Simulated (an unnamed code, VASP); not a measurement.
## AgBr: VASP beside the unnamed code

```xyz
2
Lattice="0.0000 2.8956 2.8956 2.8956 0.0000 2.8956 2.8956 2.8956 0.0000" Properties=species:S:1:pos:R:3 pbc="T T T"
Ag    2.8956    2.8956    2.8956
Br    0.0000    0.0000    0.0000
```

Change from the starting cell: volume scaled by 1.01, crystal datasets.

Alike in both runs: task electric field gradients; functional PBE; k mesh 7 × 7 × 7; occupations fermi-dirac, width 0.03 eV; no spin polarisation.

```csv
,VASP,unnamed code
version,VASP 6.6.1,unnamed code
potentials or method,"VASP PAW PBE potentials, release 64 (Ag, Br), cutoff 400 eV","all-electron PAW with datasets made for the crystal, scalar-relativistic"
```

|  | VASP | unnamed code | unnamed code less VASP |
| --- | --- | --- | --- |
| pressure (GPa) | 0.8 | 1.1 | +0.24 |

The unnamed code ran all-electron here, and VASP with PAW potentials.

Time and hardware:

|  | VASP | unnamed code |
| --- | --- | --- |
| wall time | not given | 2.7 s |
| run on | 1 core | 1 thread |
| processor | Intel Xeon Platinum 8488C (Sapphire Rapids) | Intel Xeon 6975P-C (Granite Rapids) |
| launch command | `mpirun -np 1 vasp_std > vasp.out` | `dft run input.yaml --threads 1 --pin off --max-ram 3072MiB --backend cpu --events-out ev --progress --plain --runs-dir out` |

Each run was timed once on a host shared with other jobs, which can slow it. A run may also have computed things that aren't shown. The unnamed code was a development build. These times show the scale of the cost.
